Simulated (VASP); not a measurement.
Here is a VASP 6.6.1 calculation.

INCAR

```
SYSTEM = Al3Pt
PREC = Accurate
ENCUT = 400
EDIFF = 1E-6
ISMEAR = 0
SIGMA = 0.1
LREAL = .FALSE.
LASPH = .TRUE.
NELM = 120
ALGO = Normal
ISIF = 2
LWAVE = .FALSE.
LCHARG = .FALSE.
LDIPOL = .TRUE.
IDIPOL = 3
DIPOL = 0.5 0.5 0.500
GGA = PE
NBANDS = 29
GGA_COMPAT = .FALSE.
NELMDL = -8
```

The input KPOINTS:

```
Automatic mesh
0
G
  9 9 1
  0 0 0
```

POSCAR

```
Al3Pt
1.0
    4.2047455724      0.0000000000      0.0000000000
   -2.1023727862      3.6414164821      0.0000000000
    0.0000000000      0.0000000000     23.5829009588
Al Pt
6 2
Direct
    0.6666666667      0.3333333333      0.3180270321
    0.0000000000      0.0000000000      0.3908162193
    0.3333333333      0.6666666667      0.4636054064
    0.6666666667      0.3333333333      0.5363945936
    0.0000000000      0.0000000000      0.6091837807
    0.3333333333      0.6666666667      0.6819729679
    0.6666666667      0.3333333333      0.4272108128
    0.3333333333      0.6666666667      0.5727891872
```

Potentials or basis: VASP PAW PBE potentials, release 64 (Al, Pt).

Launch:

```sh
$ cat potpaw_PBE.64/Al/POTCAR potpaw_PBE.64/Pt/POTCAR > POTCAR
$ mpirun -np 1 vasp_std > vasp.out
```

Task: Estimate the band gap on the k mesh.

Result: Zero (bands 19 and 20 overlap by 2.68 eV).

Task: What does it give for the largest force?

Result: 0.345 eV/Å.

Forces in eV/Å, atoms in the order of the input:
```
Al   0.000  0.000  0.345
Al   0.000  0.000 -0.075
Al   0.000  0.000 -0.157
Al   0.000  0.000  0.157
Al   0.000  0.000  0.075
Al   0.000  0.000 -0.345
Pt   0.000  0.000  0.033
Pt   0.000  0.000 -0.033
```

Caveat: spin-orbit coupling is left out, which moves the levels of the heavy elements.

The PBE single point behind this (8 atoms in its input) took 5.2 min of wall time on one MPI rank of Intel Xeon (Emerald Rapids). The host was shared with other jobs, which can slow a run.
